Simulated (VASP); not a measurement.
Set up this calculation in VASP 6.6.1, as the native input.

* Task: single point
* Functional: r2SCAN
* Potentials or basis: VASP PAW PBE potentials, release 64 (Ga_d, Ge_d)
* Cutoff: 520 eV
* k mesh: 6 × 6 × 6
* Occupations: gaussian, width 0.1 eV
* Spin: no spin polarisation
* Dipole correction: no
* Further INCAR settings: ALGO = Normal; EDIFF = 1e-06; NBANDS = 20

Crystal: GaGe.

```xyz
2
Lattice="3.3287 0.0000 0.0000 0.0000 3.3287 0.0000 0.0000 0.0000 3.3287" Properties=species:S:1:pos:R:3 pbc="T T T"
Ga    0.0000    0.0000    0.0000
Ge    1.6644    1.6644    1.6644
```

The input as run:

POSCAR

```
GaGe
1.0
    3.3287384843      0.0000000000      0.0000000000
    0.0000000000      3.3287384843      0.0000000000
    0.0000000000      0.0000000000      3.3287384843
Ga Ge
1 1
Direct
    0.0000000000      0.0000000000      0.0000000000
    0.5000000000      0.5000000000      0.5000000000
```

INCAR.step1

```
PREC     = Accurate       # precision mode
ENCUT    = 520            # plane-wave cutoff, eV
ISMEAR   = 0              # smearing method
SIGMA    = 0.1            # smearing width, eV
LREAL    = False          # projectors in reciprocal space
LASPH    = True           # aspherical terms in the spheres
NELM     = 80             # most SCF steps
NBANDS   = 20             # bands
GGA      = PE             # functional
ALGO     = Normal         # electronic algorithm
EDIFF    = 1E-4           # SCF threshold, eV
LWAVE    = True           # write WAVECAR
LCHARG   = False          # write CHGCAR
```

INCAR.step2

```
PREC     = Accurate       # precision mode
ENCUT    = 520            # plane-wave cutoff, eV
EDIFF    = 1E-6           # SCF threshold, eV
ISMEAR   = 0              # smearing method
SIGMA    = 0.1            # smearing width, eV
LREAL    = False          # projectors in reciprocal space
LASPH    = True           # aspherical terms in the spheres
NELM     = 80             # most SCF steps
ALGO     = Normal         # electronic algorithm
ISIF     = 2              # what is computed and relaxed
LWAVE    = False          # write WAVECAR
LCHARG   = False          # write CHGCAR
METAGGA  = R2SCAN         # meta-GGA
LMIXTAU  = True         
NBANDS   = 20             # bands
ISTART   = 1
```

KPOINTS

```
Automatic mesh
0
Gamma
  6 6 6
```

Potentials or basis: VASP PAW PBE potentials, release 64 (Ga_d, Ge_d).

Launch:

```bash
$ cat potpaw_PBE.64/Ga_d/POTCAR potpaw_PBE.64/Ge_d/POTCAR > POTCAR
$ cp INCAR.step1 INCAR
$ mpirun -np 1 vasp_std > vasp.out
$ cp INCAR.step2 INCAR
$ mpirun -np 1 vasp_std > vasp.out
```

Results of the run:

The pressure is -0.5 GPa and the band gap on the k mesh is zero (an odd number of electrons rules out a gap without spin polarisation).

Caveat: the PAW data sets were made with another functional, which shifts forces and pressure a little; an odd number of electrons without spin polarisation forces a metal; a magnetic or distorted state may lie lower.

It took 26 s on 1 thread of Intel(R) Xeon(R) 6975P-C (Granite Rapids), on a shared host, peak memory 0.17 GiB.
